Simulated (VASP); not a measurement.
Runs of VASP 6.6.1 on TlBi. The structure is that of space group Pm-3m (No. 221), or close to it. The cells are those of the table. 

```tsv
cell	gap on the mesh (eV)	pressure (GPa)
a = 4.424 Å, 2 atoms	none	-7.5
a = 4.607 Å, 2 atoms	none	-7.0
a = 4.331 Å, 2 atoms	none	-7.5
a = 4.239 Å, 2 atoms	none	(a)
```

Alike in all rows: task single point; level LDA; potentials or basis VASP PAW LDA potentials, release 64 (Tl_d, Bi_d); no spin polarisation; k mesh 4 × 4 × 4; cutoff (eV) 500; smearing gaussian 0.05 eV.

Estimate the missing entries.

(a) -7.2.

Caveats: some runs use coarse meshes; spin-orbit coupling is left out, which moves the levels of the heavy elements; the cell stands under tension (at least some runs).

A k mesh can miss the band edges, and the runs leave out spin-orbit coupling on Bi, Tl.

A gap of «none» marks levels without a gap at the run's occupations.

Run times: 4 timed runs behind this (LDA single point; inputs of 2 atoms) needed 5.2 to 16 s of wall time each, on one MPI rank of Intel Xeon (Emerald Rapids) or Intel Xeon 8481C. Launch command: `mpirun -np 1 vasp_std > vasp.out`. The hosts were shared, so the times are rough.
